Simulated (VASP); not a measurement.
# KCl in VASP: notebook

KCl is run at these levels: PBE, r2SCAN; tasks: single point.

Everything below comes from runs of VASP 6.6.1. Logs are shortened: lines on timing, memory, paths and dates and some standing lists are left out, and cuts for length are marked.

**1. The cell of the first run**

It takes space group R-3m (No. 166, trigonal). The conventional cell has a = 5.333 Å, b = 5.333 Å, c = 6.718 Å, α = 90.00°, β = 90.00°, γ = 120.00°. Within 4.3 Å of K (site symmetry -3m) lie 8 Cl at 3.28 to 3.36 Å and 6 K at 3.81 Å. Cl (site symmetry -3m) has 8 K at 3.28 to 3.36 Å and 6 Cl at 3.81 Å within 4.3 Å.

**2. Single point, PBE (strain along [111] +2.9%)**

INCAR reads:

```
SYSTEM = KCl
ALGO = Normal
EDIFF = 1E-6
ENCUT = 520
GGA = PE
ISIF = 2
ISMEAR = -1
LASPH = .TRUE.
LCHARG = .FALSE.
LREAL = .FALSE.
LWAVE = .FALSE.
NBANDS = 15
NELM = 80
PREC = Accurate
SIGMA = 0.02
```

KPOINTS reads:

```
k-points
0
G
  8 8 8
  0 0 0
```

POSCAR reads:

```
KCl
1.0
    3.8069943893      0.0358260988      0.0358260988
    0.0358260988      3.8069943893      0.0358260988
    0.0358260988      0.0358260988      3.8069943893
K Cl
1 1
Direct
    0.0000000000      0.0000000000      0.0000000000
    0.5000000000      0.5000000000      0.5000000000
```

Potentials or basis: VASP PAW PBE potentials, release 64 (K_sv, Cl).

The run is started by

```console
$ cat potpaw_PBE.64/K_sv/POTCAR potpaw_PBE.64/Cl/POTCAR > POTCAR
$ mpirun -np 1 vasp_std > vasp.out
```

OUTCAR:

```text
SYSTEM = KCl
   EDIFF = 1E-6
   ENCUT = 520
   GGA = PE
   ISIF = 2
   ISMEAR = -1
   LASPH = .TRUE.
   LREAL = .FALSE.
   NELM = 80
   PREC = Accurate

 ion  position               nearest neighbor table
   1  0.000  0.000  0.000-
   2  0.500  0.500  0.500-

  LATTYP: Found a trigonal (rhomboedric) cell.
 ALAT       =     3.8073315194
 COS(alpha) =     0.0189064093

  Lattice vectors:

 A1 = (   3.8069943893,   0.0358260988,   0.0358260988)
 A2 = (   0.0358260988,   3.8069943893,   0.0358260988)
 A3 = (   0.0358260988,   0.0358260988,   3.8069943893)

Analysis of symmetry for initial positions (statically):
=====================================================================
 Subroutine PRICEL returns:
 Original cell was already a primitive cell.

 Routine SETGRP: Setting up the symmetry group for a
 trigonal (rhombohedral) supercell.

 Subroutine GETGRP returns: Found 12 space group operations
 (whereof 12 operations were pure point group operations)
 out of a pool of 12 trial point group operations.

The static configuration has the point symmetry D_3d.

Analysis of symmetry for dynamics (positions and initial velocities):
=====================================================================
 Subroutine PRICEL returns:
 Original cell was already a primitive cell.

 Routine SETGRP: Setting up the symmetry group for a
 trigonal (rhombohedral) supercell.

 Subroutine GETGRP returns: Found 12 space group operations
 (whereof 12 operations were pure point group operations)
 out of a pool of 12 trial point group operations.

The dynamic configuration has the point symmetry D_3d.

 Subroutine INISYM returns: Found 12 space group operations
 (whereof 12 operations are pure point group operations),
 and found     1 'primitive' translations

----------------------------------------------------------------------------------------

                                     Primitive cell

  volume of cell :      55.1610

  direct lattice vectors                    reciprocal lattice vectors
     3.806994389  0.035826099  0.035826099     0.262720508 -0.002449308 -0.002449308
     0.035826099  3.806994389  0.035826099    -0.002449308  0.262720508 -0.002449308
     0.035826099  0.035826099  3.806994389    -0.002449308 -0.002449308  0.262720508

  length of vectors
     3.807331519  3.807331519  3.807331519     0.262743341  0.262743341  0.262743341

  position of ions in fractional coordinates (direct lattice)
     0.000000000  0.000000000  0.000000000
     0.500000000  0.500000000  0.500000000

  ion indices of the primitive-cell ions
   primitive index   ion index
                 1           1
                 2           2

----------------------------------------------------------------------------------------

 KPOINTS: k-points

Automatic generation of k-mesh.
 Grid dimensions read from file:
 generate k-points for:    8    8    8

 Generating k-lattice:

  Cartesian coordinates                     Fractional coordinates (reciprocal lattice)
     0.032840063 -0.000306163 -0.000306163     0.125000000  0.000000000  0.000000000
    -0.000306163  0.032840063 -0.000306163     0.000000000  0.125000000  0.000000000
    -0.000306163 -0.000306163  0.032840063     0.000000000  0.000000000  0.125000000

  Length of vectors
     0.032842918  0.032842918  0.032842918

  Shift w.r.t. Gamma in fractional coordinates (k-lattice)
     0.000000000  0.000000000  0.000000000

 Subroutine IBZKPT returns following result:
 ===========================================

 Found     65 irreducible k-points:

 Following reciprocal coordinates:
            Coordinates               Weight
  0.000000  0.000000  0.000000      1.000000
  0.125000  0.000000  0.000000      6.000000
  0.250000  0.000000  0.000000      6.000000
  0.375000  0.000000  0.000000      6.000000
  0.500000  0.000000  0.000000      3.000000
  0.125000  0.125000  0.000000      6.000000
[... 16 lines left out ...]
  0.250000  0.125000  0.125000      6.000000
  0.375000  0.125000  0.125000      6.000000
 [... further k-points ...]
   k-points           NKPTS =     65   k-points in BZ     NKDIM =     65   number of bands    NBANDS=     15
   number of dos      NEDOS =    301   number of ions     NIONS =      2
   total plane-waves  NPLWV =  21952
   dimension x,y,z NGX =    28 NGY =   28 NGZ =   28
   dimension x,y,z NGXF=    56 NGYF=   56 NGZF=   56
   ions per type =               1   1
   NGX,Y,Z   is equivalent  to a cutoff of  12.23, 12.23, 12.23 a.u.
   NGXF,Y,Z  is equivalent  to a cutoff of  24.45, 24.45, 24.45 a.u.
 SYSTEM =  KCl
   PREC   = accura    normal or accurate (medium, high low for compatibility)
   ISTART =      0    job   : 0-new  1-cont  2-samecut
   ICHARG =      2    charge: 1-file 2-atom 10-const
   ISPIN  =      1    spin polarized calculation?
   LNONCOLLINEAR =      F non collinear calculations
   LSORBIT =      F    spin-orbit coupling
   LASPH  =      T    aspherical Exc in radial PAW
[... 60 lines left out ...]
      3     -12.1052      2.00000
      4     -12.1052      2.00000
      5     -12.1048      2.00000
      6      -0.9262      2.00000
      7      -0.9262      2.00000
      8      -0.8945      2.00000
      9       4.1974      0.00000
     10       5.8438      0.00000
     11       5.8438      0.00000
     12       9.9393      0.00000
     13       9.9393      0.00000
     14      10.1125      0.00000
     15      13.0270      0.00000

 k-point     2 :       0.1250    0.0000    0.0000
  band No.  band energies     occupation
      1     -28.7200      2.00000
      2     -13.3487      2.00000
      3     -12.1009      2.00000
      4     -12.1002      2.00000
      5     -12.0839      2.00000
      6      -1.2179      2.00000
      7      -0.9306      2.00000
      8      -0.9038      2.00000
      9       4.5677      0.00000
     10       5.9736      0.00000
     11       6.1689      0.00000
     12       9.8955      0.00000
     13       9.9441      0.00000
     14      10.1066      0.00000
     15      12.4248      0.00000

 k-point     3 :       0.2500    0.0000    0.0000
  band No.  band energies     occupation
      1     -28.7125      2.00000
      2     -13.4132      2.00000
      3     -12.0910      2.00000
      4     -12.0881      2.00000
      5     -12.0294      2.00000
      6      -1.8282      2.00000
      7      -0.9416      2.00000
      8      -0.9033      2.00000
      9       5.4314      0.00000
     10       6.3472      0.00000
     11       6.9509      0.00000
     12       9.8390      0.00000
     13       9.8413      0.00000
     14      10.2765      0.00000
     15      11.2015      0.00000

 k-point     4 :       0.3750    0.0000    0.0000
  band No.  band energies     occupation
      1     -28.7050      2.00000
      2     -13.4786      2.00000
      3     -12.0808      2.00000
      4     -12.0759      2.00000
      5     -11.9702      2.00000
      6      -2.3380      2.00000
      7      -0.9534      2.00000
      8      -0.9029      2.00000
      9       6.4537      0.00000
     10       6.8830      0.00000
     11       7.6161      0.00000
     12       9.7915      0.00000
     13       9.8559      0.00000
     14      10.0435      0.00000
     15      10.5111      0.00000
[... 307 lines left out ...]
 k-point    22 :       0.1250    0.1250    0.1250
  band No.  band energies     occupation
      1     -28.7140      2.00000
      2     -13.3501      2.00000
      3     -12.1338      2.00000
      4     -12.1338      2.00000
      5     -12.0235      2.00000
      6      -1.2749      2.00000
      7      -1.1179      2.00000
      8      -1.1179      2.00000
      9       5.1849      0.00000
     10       6.4600      0.00000
     11       6.4600      0.00000
     12       9.5132      0.00000
     13       9.5132      0.00000
     14      10.2302      0.00000
     15      12.5545      0.00000

 k-point    23 :       0.2500    0.1250    0.1250
  band No.  band energies     occupation
      1     -28.7067      2.00000
      2     -13.3620      2.00000
      3     -12.1581      2.00000
      4     -12.1204      2.00000
      5     -12.0070      2.00000
      6      -1.7415      2.00000
      7      -1.1289      2.00000
      8      -1.1088      2.00000
      9       5.8823      0.00000
     10       6.7182      0.00000
     11       7.1670      0.00000
     12       9.2652      0.00000
     13       9.3278      0.00000
     14       9.8051      0.00000
     15      12.1128      0.00000

 k-point    24 :       0.3750    0.1250    0.1250
  band No.  band energies     occupation
      1     -28.6994      2.00000
      2     -13.3902      2.00000
      3     -12.1335      2.00000
      4     -12.1071      2.00000
      5     -12.0179      2.00000
      6      -2.2027      2.00000
      7      -1.1414      2.00000
      8      -1.0392      2.00000
      9       6.6786      0.00000
     10       7.0751      0.00000
     11       7.5971      0.00000
     12       9.1863      0.00000
     13       9.2352      0.00000
     14       9.6386      0.00000
     15      11.3479      0.00000

 [... further k-points ...]

------------------------ aborting loop because EDIFF is reached ----------------------------------------

  FORCE on cell =-STRESS in cart. coord.  units (eV):
  Direction    XX          YY          ZZ          XY          YZ          ZX
  --------------------------------------------------------------------------------------
  -------------------------------------------------------------------------------------
  Total        0.1672758      0.1672758      0.1672758     -0.0285879     -0.0285879     -0.0285879
  in kB        4.8586044      4.8586044      4.8586044     -0.8303489     -0.8303489     -0.8303489
  external PRESSURE =       4.8586044 kB  Pullay stress =       0.0000000 kB

 VOLUME and BASIS-vectors are now :
 -----------------------------------------------------------------------------
  energy-cutoff  :      520.00
  volume of cell :       55.16
      direct lattice vectors                 reciprocal lattice vectors
     3.806994389  0.035826099  0.035826099     0.262720508 -0.002449308 -0.002449308
     0.035826099  3.806994389  0.035826099    -0.002449308  0.262720508 -0.002449308
     0.035826099  0.035826099  3.806994389    -0.002449308 -0.002449308  0.262720508

 POSITION                                       TOTAL-FORCE (eV/Angst)
 -----------------------------------------------------------------------------------
      0.00000      0.00000      0.00000        -0.000000     -0.000000     -0.000000
      1.93932      1.93932      1.93932         0.000000      0.000000      0.000000
 -----------------------------------------------------------------------------------
    total drift:                                0.000000      0.000000      0.000000

  FREE ENERGIE OF THE ION-ELECTRON SYSTEM (eV)
  ---------------------------------------------------
  free  energy   TOTEN  =        -6.6521912755 eV

  energy  without entropy=       -6.6521912755  energy(sigma->0) =       -6.65219128
```

Wall time 33 s (1 thread of Intel Xeon Platinum 8259CL at 2.50GHz (Skylake/Cascade Lake), shared host); peak memory 0.18 GiB.

What came out:

```
Free energy            : -6.6522 eV
Pressure               : 0.5 GPa
Band gap on the k mesh : 4.91 eV (least direct gap 5.09 eV)
```

Levels at points of the mesh, in eV from the valence-band top:
```tsv
k point	band 4	band 5	band 6	band 7	band 8	band 9	band 10	band 11	band 12	band 13
(0.00, 0.00, 0.00)	-11.40	-11.40	-0.22	-0.22	-0.19	4.91	6.55	6.55	10.65	10.65
(0.50, 0.00, 0.00)	-11.36	-11.24	-1.82	-0.25	-0.19	7.83	7.93	8.38	10.15	10.51
(0.50, 0.50, 0.00)	-11.63	-11.34	-1.24	-1.21	0.00	6.21	7.32	8.97	8.98	11.45
(0.50, 0.50, 0.50)	-11.57	-11.57	-1.38	-1.36	-1.36	8.71	8.99	8.99	9.85	10.08
```

Caveat: the cell differs from its parent crystal (strain along [111] +2.9%); the structure was generated, so it needn't be the stable form of KCl.

**3. Single point, PBE (shear xy strain +1.9%)**

INCAR reads:

```
ALGO = Normal ; EDIFF = 1E-6
ENCUT = 520 ; GGA = PE
ISIF = 2 ; ISMEAR = -1
LASPH = T ; LCHARG = F
LREAL = F ; LWAVE = F
NBANDS = 15 ; NELM = 80
PREC = Accurate ; SIGMA = 0.02
```

KPOINTS reads:

```
k-points
0
Gamma
  8 8 8
```

POSCAR reads:

```
KCl
1.0
    3.7711682906      0.0350718651      0.0000000000
    0.0350718651      3.7711682906      0.0000000000
    0.0000000000      0.0000000000      3.7711682906
K Cl
1 1
Direct
    0.0000000000      0.0000000000      0.0000000000
    0.5000000000      0.5000000000      0.5000000000
```

Potentials or basis: VASP PAW PBE potentials, release 64 (K_sv, Cl).

The run is started by

```console
$ cat potpaw_PBE.64/K_sv/POTCAR potpaw_PBE.64/Cl/POTCAR > POTCAR
$ mpirun -np 1 vasp_std > vasp.out
```

It took 60 s on 1 thread of Intel Xeon Platinum 8259CL at 2.50GHz (Skylake/Cascade Lake), shared host; peak memory 0.21 GiB.

The run converged. Its results:

| Item | Value |
| --- | --- |
| Free energy | -6.6447 eV |
| Pressure | 1.1 GPa |
| Band gap on the k mesh | 5.03 eV (least direct gap 5.23 eV) |

Stress tensor (GPa, compression positive):
```
 1.10 -0.13  0.00
-0.13  1.10  0.00
 0.00  0.00  1.11
```

Levels at points of the mesh, in eV from the valence-band top:
```
           k point  band 6  band 7  band 8  band 9  band 10  band 11
(0.00, 0.00, 0.00)   -0.22   -0.21   -0.20    5.03     6.52     6.52
(0.50, 0.00, 0.00)   -1.90   -0.24   -0.24    7.95     7.97     8.54
(0.50, 0.50, 0.00)   -1.29   -1.25    0.00    6.22     7.35     8.98
(0.00, 0.00, 0.50)   -1.90   -0.26   -0.21    7.95     7.97     8.54
(0.50, 0.00, 0.50)   -1.27   -1.27    0.00    6.22     7.35     8.99
(0.50, 0.50, 0.50)   -1.44   -1.44   -1.43    8.89     8.98     9.08
```

Caveat: the cell differs from its parent crystal (shear xy strain +1.9%); the structure was generated, so it needn't be the stable form of KCl.

**4. Single point, r2SCAN (strain along [111] +2.9%)**

POSCAR reads:

```
KCl
1.0
    3.8069943893      0.0358260988      0.0358260988
    0.0358260988      3.8069943893      0.0358260988
    0.0358260988      0.0358260988      3.8069943893
K Cl
1 1
Direct
    0.0000000000      0.0000000000      0.0000000000
    0.5000000000      0.5000000000      0.5000000000
```

INCAR.step1 reads:

```
ALGO = Normal
EDIFF = 1E-4
ENCUT = 520
GGA = PE
ISMEAR = 0
LASPH = True
LCHARG = False
LREAL = False
LWAVE = True
NBANDS = 15
NELM = 100
PREC = Accurate
SIGMA = 0.01
```

INCAR.step2 reads:

```
ALGO = Normal
EDIFF = 1E-6
ENCUT = 520
ISIF = 2
ISMEAR = 0
ISTART = 1
LASPH = True
LCHARG = False
LMIXTAU = True
LREAL = False
LWAVE = False
METAGGA = R2SCAN
NBANDS = 15
NELM = 100
PREC = Accurate
SIGMA = 0.01
```

KPOINTS is that of step 3.

The run is started by

```console
$ cat potpaw_PBE.64/K_sv/POTCAR potpaw_PBE.64/Cl/POTCAR > POTCAR
$ cp INCAR.step1 INCAR
$ mpirun -np 1 vasp_std > vasp.out
$ cp INCAR.step2 INCAR
$ mpirun -np 1 vasp_std > vasp.out
```

It took 2.3 min on 1 thread of Intel Xeon Platinum 8259CL at 2.50GHz (Skylake/Cascade Lake), shared host; peak memory 0.19 GiB.

Results (log left out):

* Free energy: -16.4039 eV
* Pressure: -0.6 GPa
* Band gap on the k mesh: 5.67 eV (least direct gap 5.86 eV)

Stress tensor (GPa, compression positive):
```
-0.62 -0.10 -0.10
-0.10 -0.62 -0.10
-0.10 -0.10 -0.62
```

Levels at points of the mesh, in eV from the valence-band top:
| k point | band 5 | band 6 | band 7 | band 8 | band 9 | band 10 | band 11 | band 12 |
| --- | --- | --- | --- | --- | --- | --- | --- | --- |
| (0.00, 0.00, 0.00) | -11.74 | -0.22 | -0.22 | -0.19 | 5.67 | 7.13 | 7.13 | 11.47 |
| (0.50, 0.00, 0.00) | -11.61 | -1.82 | -0.25 | -0.19 | 8.55 | 8.58 | 9.15 | 10.83 |
| (0.50, 0.50, 0.00) | -11.68 | -1.27 | -1.23 | 0.00 | 6.85 | 8.05 | 9.71 | 9.72 |
| (0.50, 0.50, 0.50) | -11.91 | -1.39 | -1.38 | -1.38 | 9.39 | 9.68 | 9.68 | 10.68 |

Caveat: the cell differs from its parent crystal (strain along [111] +2.9%); the structure was generated, so it needn't be the stable form of KCl; the PAW data sets were made with another functional, which shifts forces and pressure a little.

**5. Single point, r2SCAN (shear xy strain +1.9%)**

POSCAR reads:

```
KCl
1.0
    3.7711682906      0.0350718651      0.0000000000
    0.0350718651      3.7711682906      0.0000000000
    0.0000000000      0.0000000000      3.7711682906
K Cl
1 1
Direct
    0.0000000000      0.0000000000      0.0000000000
    0.5000000000      0.5000000000      0.5000000000
```

INCAR.step1 reads:

```
SYSTEM = KCl
ALGO = Normal
EDIFF = 1E-4
ENCUT = 520
GGA = PE
ISMEAR = 0
LASPH = .True.
LCHARG = .False.
LREAL = .False.
LWAVE = .True.
NBANDS = 15
NELM = 100
PREC = Accurate
SIGMA = 0.01
```

INCAR.step2 reads:

```
SYSTEM = KCl
ALGO = Normal
EDIFF = 1E-6
ENCUT = 520
ISIF = 2
ISMEAR = 0
ISTART = 1
LASPH = .True.
LCHARG = .True.
LELF = .True.
LMIXTAU = .True.
LREAL = .False.
LVHAR = .True.
LWAVE = .False.
METAGGA = R2SCAN
NBANDS = 15
NELM = 100
PREC = Accurate
SIGMA = 0.01
```

KPOINTS reads:

```
k-points
0
Gamma
  8 8 8
  0 0 0
```

The run is started by

```console
$ cat potpaw_PBE.64/K_sv/POTCAR potpaw_PBE.64/Cl/POTCAR > POTCAR
$ cp INCAR.step1 INCAR
$ mpirun -np 1 vasp_std > vasp.out
$ cp INCAR.step2 INCAR
$ mpirun -np 1 vasp_std > vasp.out
```

It took 3.5 min on 1 thread of Intel Xeon Platinum 8259CL at 2.50GHz (Skylake/Cascade Lake), shared host; peak memory 0.22 GiB.

Results (log left out):

```
Free energy            : -16.4072 eV
Pressure               : 0.0 GPa
Band gap on the k mesh : 5.81 eV (least direct gap 6.01 eV)
```

Stress tensor (GPa, compression positive):
```
-0.03 -0.15  0.00
-0.15 -0.03  0.00
 0.00  0.00 -0.03
```

Levels at points of the mesh, in eV from the valence-band top:
```
           k point  band 4  band 5  band 6  band 7  band 8  band 9  band 10  band 11  band 12  band 13
(0.00, 0.00, 0.00)  -11.69  -11.69   -0.23   -0.22   -0.21    5.81     7.09     7.09    11.55    11.60
(0.50, 0.00, 0.00)  -11.66  -11.55   -1.90   -0.23   -0.23    8.56     8.73     9.32    10.84    11.52
(0.50, 0.50, 0.00)  -11.94  -11.63   -1.32   -1.28    0.00    6.86     8.09     9.72     9.74    12.59
(0.00, 0.00, 0.50)  -11.66  -11.56   -1.90   -0.26   -0.20    8.56     8.74     9.32    10.84    11.44
(0.50, 0.00, 0.50)  -11.95  -11.63   -1.30   -1.30    0.00    6.86     8.08     9.73     9.73    12.68
(0.50, 0.50, 0.50)  -11.88  -11.88   -1.46   -1.45   -1.45    9.57     9.67     9.77    10.88    10.96
```

Caveat: the cell differs from its parent crystal (shear xy strain +1.9%); the structure was generated, so it needn't be the stable form of KCl; the PAW data sets were made with another functional, which shifts forces and pressure a little.

**6. Overview**

| level | cell | smearing | gap on the mesh (eV) | pressure (GPa) |
| --- | --- | --- | --- | --- |
| PBE | a = 3.807 Å, angles 88.9°, 2 atoms | fermi-dirac 0.02 eV | 4.91 | 0.5 |
| PBE | a = 3.771 Å, angles 90.0, 90.0, 88.9°, 2 atoms | fermi-dirac 0.02 eV | 5.03 | 1.1 |
| r2SCAN | a = 3.807 Å, angles 88.9°, 2 atoms | gaussian 0.01 eV | 5.67 | -0.6 |
| r2SCAN | a = 3.771 Å, angles 90.0, 90.0, 88.9°, 2 atoms | gaussian 0.01 eV | 5.81 | 0.0 |

Alike in all rows: task single point; potentials or basis VASP PAW PBE potentials, release 64 (K_sv, Cl); no spin polarisation; k mesh 8 × 8 × 8; cutoff (eV) 520.

Caveats: the structure was generated, so it needn't be the stable form of KCl; the PAW data sets were made with another functional, which shifts forces and pressure a little (at least some runs).

Total energies depend on the potentials used, so only differences within one code and one set of settings carry meaning.
